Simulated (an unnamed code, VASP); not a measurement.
## SrO: VASP beside the unnamed code

File INCAR:

```
PREC = Accurate
ENCUT = 600
EDIFF = 1E-6
ISMEAR = 0
SIGMA = 0.02
LREAL = F
LASPH = T
NELM = 120
ALGO = Normal
ISIF = 2
LWAVE = F
LCHARG = F
GGA = PE
NBANDS = 15
GGA_COMPAT = F
```

KPOINTS

```
regular mesh
0
Gamma
  8 8 8
```

The input POSCAR:

```
SrO
1.0
    0.0000000000      2.5975406448      2.5975406448
    2.5975406448      0.0000000000      2.5975406448
    2.5975406448      2.5975406448      0.0000000000
Sr O
1 1
Direct
    0.0000000000      0.0000000000      0.0000000000
    0.5000000000      0.5000000000      0.5000000000
```

Input for the unnamed code:

```yaml
crystal:
  lattice:
    - [0.0, 2.5975406448, 2.5975406448]
    - [2.5975406448, 0.0, 2.5975406448]
    - [2.5975406448, 2.5975406448, 0.0]
  atoms:
    - { symbol: Sr, position: [0.0, 0.0, 0.0] }
    - { symbol: O, position: [0.5, 0.5, 0.5] }
basis:
  ecutwfc: 420
kpoints:
  mp_grid: { grid: [8, 8, 8] }
  band_path:
    path:
      - [[0.0, 0.0, 0.0], [0.5, 0.0, 0.5], [0.625, 0.25, 0.625]]
      - [[0.375, 0.375, 0.75], [0.0, 0.0, 0.0], [0.5, 0.5, 0.5], [0.5, 0.25, 0.75], [0.5, 0.0, 0.5]]
    npoints: 10
hamiltonian:
  xc: pbe
  pseudopotentials: { kind: paw, paw: { folder: soft_1 } }
scf:
  occupations: { method: gaussian, width: 0.02 }
  n_extra_bands: 7
output:
  forces: true
  stress: true
  eigenvalues: true
```

Alike in both runs: task single point; functional PBE; k mesh 8 × 8 × 8; occupations gaussian, width 0.02 eV; no spin polarisation.

|  | VASP | unnamed code |
| --- | --- | --- |
| version | VASP 6.6.1 | unnamed code |
| potentials or method | VASP PAW PBE potentials, release 64 (Sr_sv, O) | scalar-relativistic, plane waves, PAW |
| plane-wave cutoff (eV) | 600 | 420 |
| valence electrons in the cell | 16 | 16 |

The unnamed code gave:

| Property | Result |
| --- | --- |
| gap on the k mesh at the Fermi level (eV) | 3.33 |
| least direct gap on the mesh (eV) | 3.42 |
| pressure (GPa) | 0.0 |

Question: Estimate VASP's values.

Answer: gap on the k mesh at the Fermi level (eV): 3.28; least direct gap on the mesh (eV): 3.39; pressure (GPa): 0.4.

How long it took:

- unnamed code: 0.42 s of wall time on 4 threads of an Intel Xeon 6975P-C (Granite Rapids), started by `dft run input.yaml --threads 4 --pin off --max-ram 10240MiB --backend cpu --events-out ev --progress --plain --runs-dir out`.

Each run was timed once on a host shared with other jobs, which can slow it. A run may also have computed things that aren't shown. The unnamed code was a development build. These times show the scale of the cost.
